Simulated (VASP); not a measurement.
Input of a VASP 6.6.1 run:

File INCAR:

```
PREC = Accurate ; ENCUT = 500
EDIFF = 1E-6 ; ISMEAR = 0
SIGMA = 0.1 ; LREAL = False
LASPH = True ; NELM = 120
ALGO = Normal ; ISIF = 2
LWAVE = False ; LCHARG = True
GGA = PS ; LELF = True
LVHAR = True ; NBANDS = 9
GGA_COMPAT = False
```

Contents of KPOINTS:

```
regular mesh
0
Gamma
  20 20 20
```

File POSCAR:

```
Se
1.0
   -1.5717138877      1.5717138877      1.5717138877
    1.5717138877     -1.5717138877      1.5717138877
    1.5717138877      1.5717138877     -1.5717138877
Se
1
Direct
    0.0000000000      0.0000000000      0.0000000000
```

Potentials or basis: VASP PAW PBE potentials, release 64 (Se).

The run is started by

```console
$ cat potpaw_PBE.64/Se/POTCAR > POTCAR
$ mpirun -np 1 vasp_std > vasp.out
```

Q: Predict the pressure.

A: 30.4 GPa.

Q: Predict the band gap on the k mesh.

A: Zero (bands 3 and 4 overlap by 10.08 eV).

Caveat: the cell stands under pressure; the PAW data sets were made with another functional, which shifts forces and pressure a little.

Run time: the PBEsol single point behind this needed 15 s of wall time on one MPI rank of Intel Xeon 8259CL. The host was shared with other jobs, which can slow a run.
